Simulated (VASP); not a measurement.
# HfSiO4 (I4_1/amd) in VASP: notebook

The runs below take HfSiO4 through single point, relaxation of cell and atoms, with LDA.

Program: VASP 6.6.1. These are calculated values, not measurements. Logs are shortened: lines on timing, memory, paths and dates and some standing lists are left out, and cuts for length are marked.

## 1. The cell of the first run

The structure is tetragonal, space group I4_1/amd (No. 141). The conventional cell has a = 6.524 Å, b = 6.524 Å, c = 5.923 Å, α = 90.00°, β = 90.00°, γ = 90.00°. Within 2.8 Å of Hf (site symmetry -4m2) lie 8 O at 2.09 to 2.24 Å. Within 2.2 Å of Si (site symmetry -4m2) lie 4 O at 1.62 Å. O (site symmetry m) has 1 Si at 1.62 Å and 2 Hf at 2.09 to 2.24 Å within 2.3 Å.

## 2. Single point, LDA

INCAR

```
PREC = Accurate
ENCUT = 600
EDIFF = 1E-6
ISMEAR = 0
SIGMA = 0.02
LREAL = False
LASPH = True
NELM = 120
ALGO = Normal
ISIF = 2
LWAVE = False
LCHARG = False
GGA = CA
NBANDS = 50
GGA_COMPAT = False
```

KPOINTS

```
Automatic mesh
0
Gamma
  6 6 6
```

POSCAR

```
HfSiO4
1.0
   -3.2619421455      3.2619421455      2.9614109786
    3.2619421455     -3.2619421455      2.9614109786
    3.2619421455      3.2619421455     -2.9614109786
Hf Si O
2 2 8
Direct
    0.0000000000      0.0000000000      0.0000000000
    0.7500000000      0.2500000000      0.5000000000
    0.2500000000      0.7500000000      0.5000000000
    0.5000000000      0.5000000000      0.0000000000
    0.1330033903      0.3180456597      0.8149577306
    0.0680456597      0.7530879291      0.6850422694
    0.0680456597      0.3830033903      0.3149577306
    0.5030879291      0.3180456597      0.1850422694
    0.6819543403      0.4969120709      0.8149577306
    0.6169966097      0.9319543403      0.6850422694
    0.2469120709      0.9319543403      0.3149577306
    0.6819543403      0.8669966097      0.1850422694
```

Potentials or basis: VASP PAW LDA potentials, release 64 (Hf_pv, Si, O).

Launch:

```bash
cat potpaw_LDA.64/Hf_pv/POTCAR potpaw_LDA.64/Si/POTCAR potpaw_LDA.64/O/POTCAR > POTCAR
mpirun -np 1 vasp_std > vasp.out
```

OUTCAR:

```text
PREC = Accurate
   ENCUT = 600
   EDIFF = 1E-6
   ISMEAR = 0
   LREAL = False
   LASPH = True
   NELM = 120
   ISIF = 2
   GGA = CA

 ion  position               nearest neighbor table
   1  0.000  0.000  0.000-   6 2.09   7 2.09  10 2.09  11 2.09   8 2.24   9 2.24  12 2.24   5 2.24
                             4 2.96   4 2.96   2 3.58   2 3.58   2 3.58   2 3.58
   2  0.750  0.250  0.500-   5 2.09   8 2.09   9 2.09  12 2.09   6 2.24  11 2.24   7 2.24  10 2.24
                             3 2.96   3 2.96   1 3.58   1 3.58   1 3.58   1 3.58
   3  0.250  0.750  0.500-   6 1.62   7 1.62  10 1.62  11 1.62   2 2.96   2 2.96
   4  0.500  0.500  0.000-   5 1.62   8 1.62   9 1.62  12 1.62   1 2.96   1 2.96
   5  0.133  0.318  0.815-   4 1.62   2 2.09   1 2.24
   6  0.068  0.753  0.685-   3 1.62   1 2.09   2 2.24
   7  0.068  0.383  0.315-   3 1.62   1 2.09   2 2.24
   8  0.503  0.318  0.185-   4 1.62   2 2.09   1 2.24
   9  0.682  0.497  0.815-   4 1.62   2 2.09   1 2.24
  10  0.617  0.932  0.685-   3 1.62   1 2.09   2 2.24
  11  0.247  0.932  0.315-   3 1.62   1 2.09   2 2.24
  12  0.682  0.867  0.185-   4 1.62   2 2.09   1 2.24

  LATTYP: Found a body centered tetragonal cell.
 ALAT       =     6.5238842910
 C/A-ratio  =     0.9078674135

  Lattice vectors:

 A1 = (  -3.2619421455,   3.2619421455,   2.9614109786)
 A2 = (   3.2619421455,  -3.2619421455,   2.9614109786)
 A3 = (   3.2619421455,   3.2619421455,  -2.9614109786)

Analysis of symmetry for initial positions (statically):
=====================================================================
 Subroutine PRICEL returns:
 Original cell was already a primitive cell.

 Routine SETGRP: Setting up the symmetry group for a
 body centered tetragonal supercell.

 Subroutine GETGRP returns: Found 16 space group operations
 (whereof  8 operations were pure point group operations)
 out of a pool of 16 trial point group operations.

The static configuration has the point symmetry D_2d.
 The point group associated with its full space group is D_4h.

Analysis of symmetry for dynamics (positions and initial velocities):
=====================================================================
 Subroutine PRICEL returns:
 Original cell was already a primitive cell.

 Routine SETGRP: Setting up the symmetry group for a
 body centered tetragonal supercell.

 Subroutine GETGRP returns: Found 16 space group operations
 (whereof  8 operations were pure point group operations)
 out of a pool of 16 trial point group operations.

The dynamic configuration has the point symmetry D_2d.
 The point group associated with its full space group is D_4h.

 Subroutine INISYM returns: Found 16 space group operations
 (whereof  8 operations are pure point group operations),
 and found     1 'primitive' translations

----------------------------------------------------------------------------------------

                                     Primitive cell

  volume of cell :     126.0408

  direct lattice vectors                    reciprocal lattice vectors
    -3.261942145  3.261942145  2.961410979     0.000000000  0.153282915  0.168838437
     3.261942145 -3.261942145  2.961410979     0.153282915  0.000000000  0.168838437
     3.261942145  3.261942145 -2.961410979     0.153282915  0.153282915  0.000000000

  length of vectors
     5.481832550  5.481832550  5.481832550     0.228039623  0.228039623  0.216774777

  position of ions in fractional coordinates (direct lattice)
     0.000000000  0.000000000  0.000000000
     0.750000000  0.250000000  0.500000000
     0.250000000  0.750000000  0.500000000
     0.500000000  0.500000000  0.000000000
     0.133003390  0.318045660  0.814957731
     0.068045660  0.753087929  0.685042269
     0.068045660  0.383003390  0.314957731
     0.503087929  0.318045660  0.185042269
     0.681954340  0.496912071  0.814957731
     0.616996610  0.931954340  0.685042269
     0.246912071  0.931954340  0.314957731
     0.681954340  0.866996610  0.185042269

  ion indices of the primitive-cell ions
   primitive index   ion index
                 1           1
                 2           2
                 3           3
                 4           4
                 5           5
                 6           6
                 7           7
                 8           8
                 9           9
                10          10
                11          11
                12          12

----------------------------------------------------------------------------------------

 KPOINTS: Automatic mesh

Automatic generation of k-mesh.
 Grid dimensions read from file:
 generate k-points for:    6    6    6

 Generating k-lattice:

  Cartesian coordinates                     Fractional coordinates (reciprocal lattice)
     0.000000000  0.025547152  0.028139739     0.166666667  0.000000000  0.000000000
     0.025547152  0.000000000  0.028139739     0.000000000  0.166666667  0.000000000
     0.025547152  0.025547152  0.000000000     0.000000000  0.000000000  0.166666667

  Length of vectors
     0.038006604  0.038006604  0.036129130

  Shift w.r.t. Gamma in fractional coordinates (k-lattice)
     0.000000000  0.000000000  0.000000000

 Subroutine IBZKPT returns following result:
 ===========================================

 Found     30 irreducible k-points:

 Following reciprocal coordinates:
            Coordinates               Weight
  0.000000  0.000000  0.000000      1.000000
  0.166667  0.000000 -0.000000      8.000000
  0.333333  0.000000 -0.000000      8.000000
  0.500000  0.000000 -0.000000      4.000000
  0.166667  0.166667 -0.000000      8.000000
  0.333333  0.166667 -0.000000     16.000000
[... 16 lines left out ...]
 -0.333333 -0.333333  0.166667      8.000000
 -0.166667 -0.333333  0.166667      8.000000
 [... further k-points ...]
   k-points           NKPTS =     30   k-points in BZ     NKDIM =     30   number of bands    NBANDS=     50
   number of dos      NEDOS =    301   number of ions     NIONS =     12
   total plane-waves  NPLWV = 110592
   dimension x,y,z NGX =    48 NGY =   48 NGZ =   48
   dimension x,y,z NGXF=    96 NGYF=   96 NGZF=   96
   ions per type =               2   2   8
   NGX,Y,Z   is equivalent  to a cutoff of  14.56, 14.56, 14.56 a.u.
   NGXF,Y,Z  is equivalent  to a cutoff of  29.11, 29.11, 29.11 a.u.
 SYSTEM =  unknown system
   PREC   = accura    normal or accurate (medium, high low for compatibility)
   ISTART =      0    job   : 0-new  1-cont  2-samecut
   ICHARG =      2    charge: 1-file 2-atom 10-const
   ISPIN  =      1    spin polarized calculation?
   LNONCOLLINEAR =      F non collinear calculations
   LSORBIT =      F    spin-orbit coupling
   LASPH  =      T    aspherical Exc in radial PAW
   ENCUT  =  600.0 eV  44.10 Ry    6.64 a.u.  10.95 10.95 10.95*2*pi/ulx,y,z
   NELM   =    120;   NELMIN=  2; NELMDL= -5     # of ELM steps
   EDIFF  = 0.1E-05   stopping-criterion for ELM
   LREAL  =      F    real-space projection
   EDIFFG = 0.1E-04   stopping-criterion for IOM
   NSW    =      0    number of steps for IOM
   IBRION =     -1    ionic relax: 0-MD 1-quasi-New 2-CG
   NFREE  =      0    steps in history (QN), initial steepest desc. (CG)
   ISIF   =      2    stress and relaxation
   ISYM   =      2    0-nonsym 1-usesym 2-fastsym
   POTIM  = 0.5000    time-step for ionic-motion
   TEBEG  =    0.0;   TEEND  =   0.0 temperature during run
   PSTRESS=    0.0 pullay stress
   NELECT =      76.0000    total number of electrons
   NUPDOWN=      -1.0000    fix difference up-down
   EMIN   =  10.00;   EMAX   =-10.00  energy-range for DOS
   EFERMI =   0.00;   METHOD = LEGACY
   ISMEAR =     0;   SIGMA  =   0.02  broadening in eV -4-tet -1-fermi 0-gaus
   EFERMI_NEDOS =   21; number of points for ismear=-14 and -15
   IALGO  =     38    algorithm
   IMIX   =      4    mixing-type and parameters
     AMIX     =   0.40;   BMIX     =  1.00
     AMIX_MAG =   1.60;   BMIX_MAG =  1.00
  volume/ion in A,a.u.               =      10.50        70.88
  Fermi-wavevector in a.u.,A,eV,Ry     =   1.383064  2.613612 26.026125  1.912866
  Thomas-Fermi vector in A             =   2.507697
   LORBIT       =      0    0 simple, 1 ext, 2 COOP (PROOUT), +10 PAW based schemes
   GGA     = CA    functional components
   LHFCALC =     F    Hartree Fock is set to
   AEXX    =    0.0000 exact exchange contribution
   IVDW    =     0    specifies the selected vdW correction
   LEPSILON=     F    determine dielectric tensor
   LRPA    =     F    only Hartree local field effects (RPA)
 non-spin polarized calculation
 Gauss-broadening in eV      SIGMA  =   0.02
  energy-cutoff  :      600.00
  volume of cell :      126.04
 maximum number of plane-waves:      4228
 NGX is ok and might be reduce to    48
   NGX = 21   NGY = 21   NGZ = 21

 number of electron      76.0000010 magnetization

 Free energy of the ion-electron system (eV)
  ---------------------------------------------------
  ext. energy  EPLUGINS =         0.00000000
  ---------------------------------------------------
  free energy    TOTEN  =      -119.09036913 eV

  energy without entropy =     -119.09036913  energy(sigma->0) =     -119.09036913

 E-fermi :   3.3911     XC(G=0): -11.7150

 val. band max:        3.2623464860   @ k =   0.0000   0.0000   0.0000
 cond. band min:       8.6361818680   @ k =   0.5000   0.5000  -0.0000
 fundamental gap:      5.3738353820
 Fermi energy:         3.3911440998

 k-point     1 :       0.0000    0.0000    0.0000
  band No.  band energies     occupation
      1     -25.7105      2.00000
      2     -25.7105      2.00000
      3     -25.6235      2.00000
      4     -25.6116      2.00000
      5     -25.5004      2.00000
      6     -25.5004      2.00000
[... 42 lines left out ...]
     49      12.5893      0.00000
     50      13.0738      0.00000
[... 1217 lines left out ...]
     49      12.3365      0.00000
     50      12.8258      0.00000

 [... further k-points ...]
[... 5 lines left out ...]
  --------------------------------------------------------------------------------------
  -------------------------------------------------------------------------------------
  Total       -1.2482359     -1.2482359     -0.8943060      0.0000000      0.0000000      0.0000000
  in kB      -15.8670452    -15.8670452    -11.3680386      0.0000000      0.0000000      0.0000000
  external PRESSURE =     -14.3673763 kB  Pullay stress =       0.0000000 kB

 VOLUME and BASIS-vectors are now :
 -----------------------------------------------------------------------------
  energy-cutoff  :      600.00
  volume of cell :      126.04
      direct lattice vectors                 reciprocal lattice vectors
    -3.261942145  3.261942145  2.961410979     0.000000000  0.153282915  0.168838437
     3.261942145 -3.261942145  2.961410979     0.153282915  0.000000000  0.168838437
     3.261942145  3.261942145 -2.961410979     0.153282915  0.153282915  0.000000000

 POSITION                                       TOTAL-FORCE (eV/Angst)
 -----------------------------------------------------------------------------------
      0.00000      0.00000      0.00000         0.000000      0.000000     -0.000000
      0.00000      3.26194      1.48071         0.000000      0.000000     -0.000000
      3.26194      0.00000      1.48071         0.000000      0.000000     -0.000000
      0.00000      0.00000      2.96141         0.000000      0.000000     -0.000000
      3.26194      2.05475     -1.07768         0.000000     -0.144447     -0.138437
      4.46914     -0.00000      0.40302         0.144447      0.000000     -0.138437
      2.05475     -0.00000      0.40302        -0.144447      0.000000     -0.138437
      0.00000      1.20719      1.88373         0.000000      0.144447     -0.138437
      2.05475      3.26194      1.07768        -0.144447      0.000000      0.138437
      3.26194      1.20719      2.55839         0.000000      0.144447      0.138437
      3.26194     -1.20719      2.55839         0.000000     -0.144447      0.138437
      1.20719      0.00000      4.03909         0.144447      0.000000      0.138437
 -----------------------------------------------------------------------------------
    total drift:                                0.000000      0.000000     -0.000000

  FREE ENERGIE OF THE ION-ELECTRON SYSTEM (eV)
  ---------------------------------------------------
  free  energy   TOTEN  =      -119.0903691346 eV

  energy  without entropy=     -119.0903691346  energy(sigma->0) =     -119.09036913
```

It took 2.5 min on 1 thread of AMD EPYC 9R45 (Zen 5), shared host; peak memory 0.34 GiB.

Results:

| Quantity | Value |
| --- | --- |
| Free energy | -119.0904 eV |
| Pressure | -1.4 GPa |
| Largest force | 0.200 eV/Å |
| Band gap on the k mesh | 5.37 eV (least direct gap 5.75 eV) |

Forces in eV/Å, atoms in the order of the input:
```
Hf   0.000  0.000  0.000
Hf   0.000  0.000  0.000
Si   0.000  0.000  0.000
Si   0.000  0.000  0.000
O    0.000 -0.144 -0.138
O    0.144  0.000 -0.138
O   -0.144  0.000 -0.138
O    0.000  0.144 -0.138
O   -0.144  0.000  0.138
O    0.000  0.144  0.138
O    0.000 -0.144  0.138
O    0.144  0.000  0.138
```

Levels at points of the mesh, in eV from the valence-band top:
| k point | band 35 | band 36 | band 37 | band 38 | band 39 | band 40 | band 41 | band 42 |
| --- | --- | --- | --- | --- | --- | --- | --- | --- |
| (0.00, 0.00, 0.00) | -0.58 | -0.56 | -0.56 | 0.00 | 5.80 | 6.13 | 6.19 | 6.29 |
| (0.50, 0.00, 0.00) | -0.98 | -0.86 | -0.28 | -0.18 | 5.67 | 5.84 | 6.67 | 6.86 |
| (0.50, 0.50, 0.00) | -0.97 | -0.97 | -0.64 | -0.64 | 5.37 | 5.37 | 6.58 | 6.58 |
| (0.50, 0.50, 0.50) | -1.14 | -1.14 | -0.86 | -0.86 | 6.33 | 6.33 | 6.70 | 6.70 |

Caveat: spin-orbit coupling is left out, which moves the levels of the heavy elements. A k mesh can miss the band edges.

[end of part 1 of 2]
